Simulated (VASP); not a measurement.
Wanted: the native input for a VASP 6.6.1 run.

```
Task                   : single point
Functional             : PBEsol
Potentials or basis    : VASP PAW PBE potentials, release 64 (Cm, Se)
Cutoff                 : 520 eV
k mesh                 : 6 × 6 × 6
Occupations            : gaussian, width 0.05 eV
Spin                   : collinear spin
Starting moments       : [7.0, 0.0] μB
Dipole correction      : no
Further INCAR settings : ALGO = Normal; EDIFF = 1e-06; NBANDS = 23
```

The structure of CmSe lies in POSCAR:

```
CmSe
1.0
    4.0192058826      0.0000000000      0.0000000000
   -2.0096029414      3.4807343973      0.0000000000
    0.0000000000      0.0000000000      3.9225458134
Cm Se
1 1
Direct
    0.0000000000      0.0000000000      0.0000000000
    0.6666666667      0.3333333333      0.5000000000
```

The input as run:

INCAR

```
SYSTEM = CmSe
PREC = Accurate
ENCUT = 520
EDIFF = 1E-6
ISMEAR = 0
SIGMA = 0.05
LREAL = .False.
LASPH = .True.
NELM = 150
ALGO = Normal
ISIF = 2
LWAVE = .False.
LCHARG = .False.
ISPIN = 2
MAGMOM = 7 0
LORBIT = 11
LMAXMIX = 6
GGA = PS
NBANDS = 23
```

KPOINTS

```
Automatic mesh
0
Gamma
  6 6 6
  0 0 0
```

Potentials or basis: VASP PAW PBE potentials, release 64 (Cm, Se).

The run is started by

```sh
$ cat potpaw_PBE.64/Cm/POTCAR potpaw_PBE.64/Se/POTCAR > POTCAR
$ mpirun -np 1 vasp_std > vasp.out
```

Results of the run:

```yaml
Pressure: -6.7 GPa
Net_moment: 7.87 μB per cell
Site_moments: Cm +7.11; Se -0.04 μB
Valence_electrons_inside_the_program's_atomic_spheres: Cm 16.06; Se 3.86
```

Caveat: the magnetic or orbital state may not be the lowest; the cell stands under tension; the PAW data sets were made with another functional, which shifts forces and pressure a little.

Wall time 2.1 min on 1 thread of Intel(R) Xeon(R) Platinum 8259CL CPU @ 2.50GHz (Skylake/Cascade Lake), on a shared host, peak memory 0.25 GiB.
